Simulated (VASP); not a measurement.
Set up this calculation in VASP 6.6.1, as the native input.

| Quantity | Value |
| --- | --- |
| Task | relaxation of shape and atoms at fixed volume |
| Functional | PBE |
| Potentials or basis | VASP PAW PBE potentials, release 64 (Ba_sv, Ti_sv, O) |
| Cutoff | 600 eV |
| k mesh | 8 × 8 × 8 |
| Occupations | gaussian, width 0.02 eV |
| Spin | no spin polarisation |
| Dipole correction | no |
| Further INCAR settings | ALGO = Normal; EDIFF = 1e-06; IBRION = 2; EDIFFG = -0.01; NSW = 50; ISIF = 4 |

The structure of BaTiO3 lies in POSCAR:

```
BaTiO3
1.0
    3.9228056556      0.0000000000      0.0000000000
    0.0000000000      2.8247795746      2.8402241203
    0.0000000000     -2.8247795746      2.8402241203
Ba Ti O
1 1 3
Direct
    0.0000000000      0.0083011732      0.0083011732
    0.5000000000      0.5229401533      0.5229401533
    0.0000000000      0.4897315629      0.4897315629
    0.5000000000      0.4934957114      0.9817513992
    0.5000000000      0.9817513992      0.4934957114
```

These files were run (other wordings do the same):

INCAR

```
SYSTEM = BaTiO3
PREC = Accurate ; ENCUT = 600
EDIFF = 1E-6 ; ISMEAR = 0
SIGMA = 0.02 ; LREAL = .False.
LASPH = .True. ; NELM = 100
ALGO = Normal ; ISIF = 4
LWAVE = .False. ; LCHARG = .False.
GGA = PE ; IBRION = 2
NSW = 50 ; EDIFFG = -0.01
```

KPOINTS

```
regular mesh
0
Gamma
  8 8 8
  0 0 0
```

Potentials or basis: VASP PAW PBE potentials, release 64 (Ba_sv, Ti_sv, O).

Launch:

```sh
$ cat potpaw_PBE.64/Ba_sv/POTCAR potpaw_PBE.64/Ti_sv/POTCAR potpaw_PBE.64/O/POTCAR > POTCAR
$ mpirun -np 1 vasp_std > vasp.out
```

Results of the run:

The energy gained by relaxing is 3.3 meV/atom, the ionic steps are 9 and the pressure after relaxing is 8.6 GPa. The largest force after relaxing is 0.007 eV/Å and the band gap on the k mesh is 2.01 eV (least direct gap 2.28 eV).

Caveat: spin-orbit coupling is left out, which moves the levels of the heavy elements.

It took 18 min on 1 thread of Intel Xeon 8259CL, with other jobs on the host, peak memory 0.34 GiB.
